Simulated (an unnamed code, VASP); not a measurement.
# One calculation of CrO2, two programs

```
Cr O
1.0
     4.47830    0.00000    0.00000
     0.00000    4.47835    0.00000
     0.00000    0.00000    2.97102
Cr O
2 4
Direct
  0.00000 0.00000 0.50000
  0.50000 0.50000 0.00000
  0.30336 0.30337 0.50000
  0.69664 0.69663 0.50000
  0.19664 0.80337 0.00000
  0.80336 0.19663 0.00000
```

Alike in both runs: functional PBE; k mesh 6 × 6 × 6; occupations gaussian, width 0.1 eV; collinear spin; Hubbard terms Cr d U = 3.7 eV.

The unnamed code relaxed the structure, and its values are those at the end. VASP's run is a single point on that final structure, the one shown.

|  | VASP | unnamed code |
| --- | --- | --- |
| version | VASP 6.6.1 | unnamed code |
| potentials or method | VASP PAW PBE potentials, release 64 (Cr_pv, O), cutoff 520 eV | scalar-relativistic, plane waves, PAW |
| valence electrons in the cell | 48 | 52 |

VASP gave:

```
gap on the k mesh at the Fermi level (eV)                     : none
pressure (GPa)                                                : 1.5
rms of the force components (eV/Å)                            : 0.098
net moment per atom (μB)                                      : 0.67
size of the moment on the site where the two differ most (μB) : 2.45
```

Task: Which values does the unnamed code return?

Result: gap on the k mesh at the Fermi level (eV): none; pressure (GPa): 0.2; rms of the force components (eV/Å): 0.000; net moment per atom (μB): 0.67; size of the moment on the site where the two differ most (μB): 2.09.

Site moments also hang on the region over which each program counts them. The programs project onto different local orbitals, so the same U acts differently, and such runs can settle in different states. A gap of «none» marks a metal or a gap that the smearing closes. VASP's potentials hold 48 valence electrons a cell and the unnamed code's 52, so a difference there can come from the potentials and not from the codes. The unnamed code's warnings: filled band counts differ across k points.

How long it took:

- unnamed code: 113 s of wall time on 2 threads of an Intel Xeon 6975P-C (Granite Rapids), started by `dft run input.yaml --threads 2 --pin off --max-ram 5120MiB --backend cpu --events-out ev --progress --plain --runs-dir out`.

Each time is that of a single run on a host shared with other jobs, which can slow it. The unnamed code's time covers its whole relaxation, of 8 steps. The unnamed code was a development build. These times show the scale of the cost.
